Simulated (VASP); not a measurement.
**ZnIr2O4: single point with PBEsol**

ZnIr2O4:

```
Zn Ir O
1.0
     0.00000    4.30570    4.30570
     4.30570    0.00000    4.30570
     4.30570    4.30570    0.00000
Zn Ir O
2 4 8
Direct
  0.75000 0.75000 0.75000
  0.50000 0.50000 0.50000
  0.12500 0.12500 0.62500
  0.12500 0.62500 0.12500
  0.62500 0.12500 0.12500
  0.12500 0.12500 0.12500
  0.36378 0.36378 0.90866
  0.36378 0.90866 0.36378
  0.90866 0.36378 0.36378
  0.36378 0.36378 0.36378
  0.88622 0.88622 0.34134
  0.88622 0.34134 0.88622
  0.34134 0.88622 0.88622
  0.88622 0.88622 0.88622
```

```json
{"Program": "VASP 6.6.1", "Task": "single point", "Functional": "PBEsol", "Potentials or basis": "VASP PAW PBE potentials, release 64 (Zn, Ir, O)", "Cutoff": "520 eV", "k mesh": "6 × 6 × 6", "Occupations": "fermi-dirac, width 0.02 eV", "Spin": "no spin polarisation"}
```

```yaml
Pressure: 1.9 GPa
Largest_force: 0.119 eV/Å
Band_gap_on_the_k_mesh: 0.50 eV (least direct gap 0.59 eV)
```

Forces in eV/Å, atoms in the order of the input:
```
Zn   0.000  0.000  0.000
Zn   0.000  0.000  0.000
Ir   0.000  0.000  0.000
Ir   0.000  0.000  0.000
Ir   0.000  0.000  0.000
Ir   0.000  0.000  0.000
O   -0.069 -0.069  0.069
O   -0.069  0.069 -0.069
O    0.069 -0.069 -0.069
O    0.069  0.069  0.069
O    0.069  0.069 -0.069
O    0.069 -0.069  0.069
O   -0.069  0.069  0.069
O   -0.069 -0.069 -0.069
```

Levels at points of the mesh, in eV from the valence-band top:
```
           k point  band 50  band 51  band 52  band 53  band 54  band 55  band 56  band 57  band 58  band 59
(0.00, 0.00, 0.00)    -0.14    -0.14    -0.09    -0.09    -0.09     0.50     2.73     2.73     2.73     2.97
(0.50, 0.00, 0.00)    -0.62    -0.43    -0.15    -0.12    -0.12     2.07     2.43     2.43     2.49     2.49
(0.50, 0.50, 0.00)    -0.42    -0.16    -0.16     0.00     0.00     0.78     0.78     2.02     2.02     2.89
```

Run time: 3.5 min on 1 thread of Intel(R) Xeon(R) Platinum 8559C (Emerald Rapids), with other jobs on the host, peak memory 0.39 GiB.

Caveat: the PAW data sets were made with another functional, which shifts forces and pressure a little; spin-orbit coupling is left out, which moves the levels of the heavy elements. A k mesh can miss the band edges.
